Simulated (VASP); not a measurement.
Si25C24 (a cell with a defect), 49 atoms in the cell. The cell holds a defect, 49 atoms: a = 6.156 Å, b = 6.159 Å, c = 15.432 Å, α = 84.28°, β = 78.50°, γ = 60.02°. 

```yaml
Program: VASP 6.6.1
Task: single point
Functional: PBE
Potentials_or_basis: VASP PAW PBE potentials, release 64 (Si, C)
Cutoff: 520 eV
k_mesh: 2 × 2 × 2
Occupations: gaussian, width 0.05 eV
Spin: collinear spin
Dipole_correction: no
Further_INCAR_settings: LREAL = Auto; ALGO = Normal; EDIFF = 1e-06; NBANDS = 132
```

Potentials or basis: VASP PAW PBE potentials, release 64 (Si, C).

Command:

```console
$ cat potpaw_PBE.64/Si/POTCAR potpaw_PBE.64/C/POTCAR > POTCAR
$ mpirun -np 4 vasp_std > vasp.out
```

Hardware: 4 MPI ranks on Oxide Virtual Turin-like Processor (shared host).

Task: Estimate the wall time of this run.

Result: Wall time 14 min on 4 MPI ranks on Oxide Virtual Turin-like Processor, with other jobs on the host, peak memory 0.66 GiB a rank. Counts: scf iterations 18, k points 8.
